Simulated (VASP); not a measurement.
# Cl (Cmce) in VASP: notebook

Cl is run at these levels: PBE; tasks: single point.

Program: VASP 6.6.1. These are calculated values, not measurements. Logs are shortened: lines on timing, memory, paths and dates and some standing lists are left out, and cuts for length are marked.

## 1. The cell of the first run

It takes space group Cmce (No. 64, orthorhombic). The conventional cell has a = 6.290 Å, b = 4.500 Å, c = 8.210 Å, α = 90.00°, β = 90.00°, γ = 90.00°. Cl (site symmetry m) has 1 Cl at 2.02 Å within 2.7 Å.

## 2. Single point, PBE

INCAR

```
SYSTEM = Cl
ALGO     = Normal         ! electronic algorithm
EDIFF    = 1E-6           ! SCF threshold, eV
ENCUT    = 520            ! plane-wave cutoff, eV
GGA      = PE             ! functional
ISIF     = 2              ! what is computed and relaxed
ISMEAR   = 0              ! smearing method
LASPH    = .TRUE.         ! aspherical terms in the spheres
LCHARG   = .FALSE.        ! write CHGCAR
LREAL    = .FALSE.        ! projectors in reciprocal space
LWAVE    = .FALSE.        ! write WAVECAR
NBANDS   = 22             ! bands
NELM     = 80             ! most SCF steps
PREC     = Accurate       ! precision mode
SIGMA    = 0.011          ! smearing width, eV
```

KPOINTS

```
k-points
0
G
  7 7 4
  0 0 0
```

POSCAR

```
Cl
1.0
    3.1450000000     -2.2500000000      0.0000000000
    3.1450000000      2.2500000000      0.0000000000
    0.0000000000      0.0000000000      8.2100000000
Cl
4
Direct
    0.3700000000      0.6300000000      0.4000000000
    0.1300000000      0.8700000000      0.9000000000
    0.6300000000      0.3700000000      0.6000000000
    0.8700000000      0.1300000000      0.1000000000
```

Potentials or basis: VASP PAW PBE potentials, release 64 (Cl).

Run with:

```bash
> cat potpaw_PBE.64/Cl/POTCAR > POTCAR
> mpirun -np 1 vasp_std > vasp.out
```

OUTCAR:

```text
SYSTEM = Cl
   EDIFF = 1E-6
   ENCUT = 520
   GGA = PE
   ISIF = 2
   ISMEAR = 0
   LASPH = .TRUE.
   LREAL = .FALSE.
   NELM = 80
   PREC = Accurate

 ion  position               nearest neighbor table
   1  0.370  0.630  0.400-   3 2.02
   2  0.130  0.870  0.900-   4 2.02
   3  0.630  0.370  0.600-   1 2.02
   4  0.870  0.130  0.100-   2 2.02

  LATTYP: Found a base centered orthorhombic cell.
 ALAT       =     4.5000000000
 B/A-ratio  =     1.3977777778
 C/A-ratio  =     1.8244444444

  Lattice vectors:

 A1 = (  -3.1450000000,  -2.2500000000,   0.0000000000)
 A2 = (   3.1450000000,  -2.2500000000,   0.0000000000)
 A3 = (   0.0000000000,   0.0000000000,   8.2100000000)

Analysis of symmetry for initial positions (statically):
=====================================================================
 Subroutine PRICEL returns:
 Original cell was already a primitive cell.

 Routine SETGRP: Setting up the symmetry group for a
 base centered orthorhombic supercell.

 Subroutine GETGRP returns: Found  8 space group operations
 (whereof  4 operations were pure point group operations)
 out of a pool of  8 trial point group operations.

The static configuration has the point symmetry C_2h.
 The point group associated with its full space group is D_2h.

Analysis of symmetry for dynamics (positions and initial velocities):
=====================================================================
 Subroutine PRICEL returns:
 Original cell was already a primitive cell.

 Routine SETGRP: Setting up the symmetry group for a
 base centered orthorhombic supercell.

 Subroutine GETGRP returns: Found  8 space group operations
 (whereof  4 operations were pure point group operations)
 out of a pool of  8 trial point group operations.

The dynamic configuration has the point symmetry C_2h.
 The point group associated with its full space group is D_2h.

 Subroutine INISYM returns: Found  8 space group operations
 (whereof  4 operations are pure point group operations),
 and found     1 'primitive' translations

----------------------------------------------------------------------------------------

                                     Primitive cell

  volume of cell :     116.1920

  direct lattice vectors                    reciprocal lattice vectors
     3.145000000 -2.250000000  0.000000000     0.158982512 -0.222222222  0.000000000
     3.145000000  2.250000000  0.000000000     0.158982512  0.222222222  0.000000000
     0.000000000  0.000000000  8.210000000     0.000000000  0.000000000  0.121802680

  length of vectors
     3.866978795  3.866978795  8.210000000     0.273236445  0.273236445  0.121802680

  position of ions in fractional coordinates (direct lattice)
     0.370000000  0.630000000  0.400000000
     0.130000000  0.870000000  0.900000000
     0.630000000  0.370000000  0.600000000
     0.870000000  0.130000000  0.100000000

  ion indices of the primitive-cell ions
   primitive index   ion index
                 1           1
                 2           2
                 3           3
                 4           4

----------------------------------------------------------------------------------------

 KPOINTS: k-points

Automatic generation of k-mesh.
 Grid dimensions read from file:
 generate k-points for:    7    7    4

 Generating k-lattice:

  Cartesian coordinates                     Fractional coordinates (reciprocal lattice)
     0.022711787 -0.031746032  0.000000000     0.142857143  0.000000000  0.000000000
     0.022711787  0.031746032  0.000000000     0.000000000  0.142857143  0.000000000
     0.000000000  0.000000000  0.030450670     0.000000000  0.000000000  0.250000000

  Length of vectors
     0.039033778  0.039033778  0.030450670

  Shift w.r.t. Gamma in fractional coordinates (k-lattice)
     0.000000000  0.000000000  0.000000000

 Subroutine IBZKPT returns following result:
 ===========================================

 Found     48 irreducible k-points:

 Following reciprocal coordinates:
            Coordinates               Weight
  0.000000  0.000000  0.000000      1.000000
  0.142857  0.000000  0.000000      4.000000
  0.285714 -0.000000  0.000000      4.000000
  0.428571 -0.000000  0.000000      4.000000
  0.142857  0.142857  0.000000      2.000000
  0.285714  0.142857  0.000000      4.000000
[... 16 lines left out ...]
  0.428571  0.142857  0.250000      8.000000
 -0.428571  0.142857  0.250000      8.000000
 [... further k-points ...]
   k-points           NKPTS =     48   k-points in BZ     NKDIM =     48   number of bands    NBANDS=     22
   number of dos      NEDOS =    301   number of ions     NIONS =      4
   total plane-waves  NPLWV =  57600
   dimension x,y,z NGX =    30 NGY =   30 NGZ =   64
   dimension x,y,z NGXF=    60 NGYF=   60 NGZF=  128
   ions per type =               4
   NGX,Y,Z   is equivalent  to a cutoff of  12.90, 12.90, 12.96 a.u.
   NGXF,Y,Z  is equivalent  to a cutoff of  25.79, 25.79, 25.92 a.u.
 SYSTEM =  Cl
   PREC   = accura    normal or accurate (medium, high low for compatibility)
   ISTART =      0    job   : 0-new  1-cont  2-samecut
   ICHARG =      2    charge: 1-file 2-atom 10-const
   ISPIN  =      1    spin polarized calculation?
   LNONCOLLINEAR =      F non collinear calculations
   LSORBIT =      F    spin-orbit coupling
   LASPH  =      T    aspherical Exc in radial PAW
   ENCUT  =  520.0 eV  38.22 Ry    6.18 a.u.   7.19  7.19 15.27*2*pi/ulx,y,z
   NELM   =     80;   NELMIN=  2; NELMDL= -5     # of ELM steps
   EDIFF  = 0.1E-05   stopping-criterion for ELM
   LREAL  =      F    real-space projection
   EDIFFG = 0.1E-04   stopping-criterion for IOM
   NSW    =      0    number of steps for IOM
   IBRION =     -1    ionic relax: 0-MD 1-quasi-New 2-CG
   NFREE  =      0    steps in history (QN), initial steepest desc. (CG)
   ISIF   =      2    stress and relaxation
   ISYM   =      2    0-nonsym 1-usesym 2-fastsym
   POTIM  = 0.5000    time-step for ionic-motion
   TEBEG  =    0.0;   TEEND  =   0.0 temperature during run
   PSTRESS=    0.0 pullay stress
   NELECT =      28.0000    total number of electrons
   NUPDOWN=      -1.0000    fix difference up-down
   EMIN   =  10.00;   EMAX   =-10.00  energy-range for DOS
   EFERMI =   0.00;   METHOD = LEGACY
   ISMEAR =     0;   SIGMA  =   0.01  broadening in eV -4-tet -1-fermi 0-gaus
   EFERMI_NEDOS =   21; number of points for ismear=-14 and -15
   IALGO  =     38    algorithm
   IMIX   =      4    mixing-type and parameters
     AMIX     =   0.40;   BMIX     =  1.00
     AMIX_MAG =   1.60;   BMIX_MAG =  1.00
  volume/ion in A,a.u.               =      29.05       196.03
  Fermi-wavevector in a.u.,A,eV,Ry     =   1.018753  1.925163 14.120900  1.037857
  Thomas-Fermi vector in A             =   2.152228
   LORBIT       =      0    0 simple, 1 ext, 2 COOP (PROOUT), +10 PAW based schemes
   GGA     = PE    functional components
   LHFCALC =     F    Hartree Fock is set to
   AEXX    =    0.0000 exact exchange contribution
   IVDW    =     0    specifies the selected vdW correction
   LEPSILON=     F    determine dielectric tensor
   LRPA    =     F    only Hartree local field effects (RPA)
 non-spin polarized calculation
 Gauss-broadening in eV      SIGMA  =   0.01
  energy-cutoff  :      520.00
  volume of cell :      116.19
 maximum number of plane-waves:      3157
 NGX is ok and might be reduce to    30

 number of electron      27.9999999 magnetization

 Free energy of the ion-electron system (eV)
  ---------------------------------------------------
  ext. energy  EPLUGINS =         0.00000000
  ---------------------------------------------------
  free energy    TOTEN  =        -7.31312778 eV

  energy without entropy =       -7.31312778  energy(sigma->0) =       -7.31312778

 E-fermi :  -0.5500     XC(G=0):  -7.7354

 val. band max:       -0.6244722374   @ k =  -0.4286   0.4286   0.0000
 cond. band min:       1.9161620615   @ k =   0.1429   0.0000   0.0000
 fundamental gap:      2.5406342989
 Fermi energy:        -0.5500202576

 k-point     1 :       0.0000    0.0000    0.0000
  band No.  band energies     occupation
      1     -17.2016      2.00000
      2     -16.9987      2.00000
      3     -13.2256      2.00000
      4     -12.6883      2.00000
      5      -5.9059      2.00000
      6      -5.1082      2.00000
[... 14 lines left out ...]
     21       9.6063      0.00000
     22       9.9346      0.00000

 k-point     2 :       0.1429    0.0000    0.0000
  band No.  band energies     occupation
      1     -17.1660      2.00000
      2     -16.9815      2.00000
      3     -13.2023      2.00000
      4     -12.7214      2.00000
      5      -5.9011      2.00000
      6      -5.1513      2.00000
[... 14 lines left out ...]
     21       9.5104      0.00000
     22       9.9945      0.00000

 k-point     3 :       0.2857   -0.0000    0.0000
  band No.  band energies     occupation
      1     -17.0782      2.00000
      2     -16.9478      2.00000
      3     -13.1384      2.00000
      4     -12.8111      2.00000
      5      -5.8691      2.00000
      6      -5.2939      2.00000
[... 14 lines left out ...]
     21       9.7398      0.00000
     22      10.4761      0.00000

 k-point     4 :       0.4286   -0.0000    0.0000
  band No.  band energies     occupation
      1     -16.9864      2.00000
      2     -16.9391      2.00000
      3     -13.0446      2.00000
      4     -12.9296      2.00000
      5      -5.7552      2.00000
      6      -5.5325      2.00000
[... 14 lines left out ...]
     21      10.1055      0.00000
     22      10.7356      0.00000

 k-point     5 :       0.1429    0.1429    0.0000
  band No.  band energies     occupation
      1     -17.1598      2.00000
      2     -16.9672      2.00000
      3     -13.1947      2.00000
      4     -12.6935      2.00000
      5      -5.8814      2.00000
      6      -5.1462      2.00000
[... 14 lines left out ...]
     21      10.0994      0.00000
     22      10.1009      0.00000

 k-point     6 :       0.2857    0.1429    0.0000
  band No.  band energies     occupation
      1     -17.0956      2.00000
      2     -16.9309      2.00000
      3     -13.1495      2.00000
      4     -12.7341      2.00000
      5      -5.8542      2.00000
      6      -5.2209      2.00000
[... 14 lines left out ...]
     21       9.6713      0.00000
     22      10.1297      0.00000

 k-point     7 :       0.4286    0.1429    0.0000
  band No.  band energies     occupation
      1     -17.0109      2.00000
      2     -16.9079      2.00000
      3     -13.0818      2.00000
      4     -12.8355      2.00000
      5      -5.7932      2.00000
      6      -5.3929      2.00000
[... 324 lines left out ...]
      6      -5.5182      2.00000
[... 14 lines left out ...]
     21       9.7348      0.00000
     22      10.4927      0.00000

 k-point    21 :       0.1429    0.1429    0.2500
  band No.  band energies     occupation
      1     -17.1336      2.00000
      2     -16.9976      2.00000
      3     -13.1217      2.00000
      4     -12.7678      2.00000
      5      -5.7907      2.00000
      6      -5.2806      2.00000
[... 14 lines left out ...]
     21      10.0151      0.00000
     22      10.1931      0.00000

 k-point    22 :       0.2857    0.1429    0.2500
  band No.  band energies     occupation
      1     -17.0729      2.00000
      2     -16.9566      2.00000
      3     -13.0889      2.00000
      4     -12.7954      2.00000
      5      -5.7744      2.00000
      6      -5.3306      2.00000
[... 14 lines left out ...]
     21       9.8048      0.00000
     22      10.2058      0.00000

 k-point    23 :       0.4286    0.1429    0.2500
  band No.  band energies     occupation
      1     -16.9964      2.00000
      2     -16.9236      2.00000
      3     -13.0460      2.00000
      4     -12.8720      2.00000
      5      -5.7260      2.00000
      6      -5.4306      2.00000
[... 14 lines left out ...]
     21       9.8408      0.00000
     22      10.0212      0.00000

 k-point    24 :      -0.4286    0.1429    0.2500
  band No.  band energies     occupation
      1     -16.9500      2.00000
      2     -16.9373      2.00000
      3     -12.9938      2.00000
      4     -12.9687      2.00000
      5      -5.6091      2.00000
      6      -5.5841      2.00000
[... 14 lines left out ...]
     21       9.9258      0.00000
     22      10.2252      0.00000

 [... further k-points ...]
[... 5 lines left out ...]
  --------------------------------------------------------------------------------------
  -------------------------------------------------------------------------------------
  Total        0.8682538      0.0544271     -0.3077849      0.0000000      0.0000000      0.0000000
  in kB       11.9723931      0.7504972     -4.2440604      0.0000000      0.0000000      0.0000000
  external PRESSURE =       2.8262766 kB  Pullay stress =       0.0000000 kB

 VOLUME and BASIS-vectors are now :
 -----------------------------------------------------------------------------
  energy-cutoff  :      520.00
  volume of cell :      116.19
      direct lattice vectors                 reciprocal lattice vectors
     3.145000000 -2.250000000  0.000000000     0.158982512 -0.222222222  0.000000000
     3.145000000  2.250000000  0.000000000     0.158982512  0.222222222  0.000000000
     0.000000000  0.000000000  8.210000000     0.000000000  0.000000000  0.121802680

 POSITION                                       TOTAL-FORCE (eV/Angst)
 -----------------------------------------------------------------------------------
      3.14500      0.58500      3.28400         0.000000     -0.159690      0.070444
      3.14500      1.66500      7.38900         0.000000      0.159690      0.070444
      3.14500     -0.58500      4.92600         0.000000      0.159690     -0.070444
      3.14500     -1.66500      0.82100         0.000000     -0.159690     -0.070444
 -----------------------------------------------------------------------------------
    total drift:                                0.000000     -0.000000      0.000000

  FREE ENERGIE OF THE ION-ELECTRON SYSTEM (eV)
  ---------------------------------------------------
  free  energy   TOTEN  =        -7.3131277824 eV

  energy  without entropy=       -7.3131277824  energy(sigma->0) =       -7.31312778
```

Wall time 1.9 min (1 thread of Intel Xeon 8259CL, shared host); peak memory 0.26 GiB.

Results:

```yaml
Free_energy: -7.3131 eV
Pressure: 0.3 GPa
Largest_force: 0.175 eV/Å
Band_gap_on_the_k_mesh: 2.54 eV (least direct gap 2.59 eV)
```

Forces in eV/Å, atoms in the order of the input:
```
Cl   0.000 -0.160  0.070
Cl   0.000  0.160  0.070
Cl   0.000  0.160 -0.070
Cl   0.000 -0.160 -0.070
```

Caveat: this functional lacks dispersion, which holds the molecules together, so the pressure and a relaxed volume are unreliable. A k mesh can miss the band edges.

## 3. Single point, PBE

INCAR

```
SYSTEM = Cl
PREC = Accurate ; ENCUT = 520
EDIFF = 1E-6 ; ISMEAR = 0
SIGMA = 0.012 ; LREAL = .False.
LASPH = .True. ; NELM = 80
ALGO = Normal ; ISIF = 2
LWAVE = .False. ; LCHARG = .True.
GGA = PE ; LELF = .True.
LVHAR = .True. ; NBANDS = 22
```

KPOINTS

```
Automatic mesh
0
Gamma
  7 7 4
  0 0 0
```

POSCAR is that of step 2.

Potentials or basis: VASP PAW PBE potentials, release 64 (Cl).

Run with:

```bash
> cat potpaw_PBE.64/Cl/POTCAR > POTCAR
> mpirun -np 1 vasp_std > vasp.out
```

OUTCAR:

```text
SYSTEM = Cl
   PREC = Accurate
   ENCUT = 520
   EDIFF = 1E-6
   ISMEAR = 0
   LREAL = .False.
   LASPH = .True.
   NELM = 80
   ISIF = 2
   GGA = PE

 ion  position               nearest neighbor table
   1  0.370  0.630  0.400-   3 2.02
   2  0.130  0.870  0.900-   4 2.02
   3  0.630  0.370  0.600-   1 2.02
   4  0.870  0.130  0.100-   2 2.02

  LATTYP: Found a base centered orthorhombic cell.
 ALAT       =     4.5000000000
 B/A-ratio  =     1.3977777778
 C/A-ratio  =     1.8244444444

  Lattice vectors:

[... 790 lines left out ...]
     22      10.2252      0.00000

 [... further k-points ...]
[... 5 lines left out ...]
  --------------------------------------------------------------------------------------
  -------------------------------------------------------------------------------------
  Total        0.8682538      0.0544271     -0.3077849      0.0000000     -0.0000000      0.0000000
  in kB       11.9723932      0.7504973     -4.2440607      0.0000000     -0.0000000      0.0000000
  external PRESSURE =       2.8262766 kB  Pullay stress =       0.0000000 kB

 VOLUME and BASIS-vectors are now :
 -----------------------------------------------------------------------------
  energy-cutoff  :      520.00
  volume of cell :      116.19
      direct lattice vectors                 reciprocal lattice vectors
     3.145000000 -2.250000000  0.000000000     0.158982512 -0.222222222  0.000000000
     3.145000000  2.250000000  0.000000000     0.158982512  0.222222222  0.000000000
     0.000000000  0.000000000  8.210000000     0.000000000  0.000000000  0.121802680

 POSITION                                       TOTAL-FORCE (eV/Angst)
 -----------------------------------------------------------------------------------
      3.14500      0.58500      3.28400         0.000000     -0.159690      0.070444
      3.14500      1.66500      7.38900         0.000000      0.159690      0.070444
      3.14500     -0.58500      4.92600         0.000000      0.159690     -0.070444
      3.14500     -1.66500      0.82100         0.000000     -0.159690     -0.070444
 -----------------------------------------------------------------------------------
    total drift:                                0.000000     -0.000000      0.000000

  FREE ENERGIE OF THE ION-ELECTRON SYSTEM (eV)
  ---------------------------------------------------
  free  energy   TOTEN  =        -7.3131277824 eV

  energy  without entropy=       -7.3131277824  energy(sigma->0) =       -7.31312778
```

stdout:

```text
POSCAR found type information on POSCAR Cl
 POSCAR found :  1 types and       4 ions
 scaLAPACK will be used
 LDA part: xc-table for (Slater+PW92), standard interpolation
 POSCAR, INCAR and KPOINTS ok, starting setup
 FFT: planning ... GRIDC
 FFT: planning ... GRID_SOFT
 FFT: planning ... GRID
 WAVECAR not read
 entering main loop
```

Wall time 1.9 min (1 thread of Intel Xeon 8259CL, shared host); peak memory 0.26 GiB.

Results:

```yaml
Free_energy: -7.3131 eV
Pressure: 0.3 GPa
Largest_force: 0.175 eV/Å
Band_gap_on_the_k_mesh: 2.54 eV (least direct gap 2.59 eV)
```

Forces on the atoms (eV/Å):
```
Cl   0.000 -0.160  0.070
Cl   0.000  0.160  0.070
Cl   0.000  0.160 -0.070
Cl   0.000 -0.160 -0.070
```

Stress tensor (GPa, compression positive):
```
 1.20  0.00  0.00
 0.00  0.08  0.00
 0.00  0.00 -0.42
```

Caveat: this functional lacks dispersion, which holds the molecules together, so the pressure and a relaxed volume are unreliable.
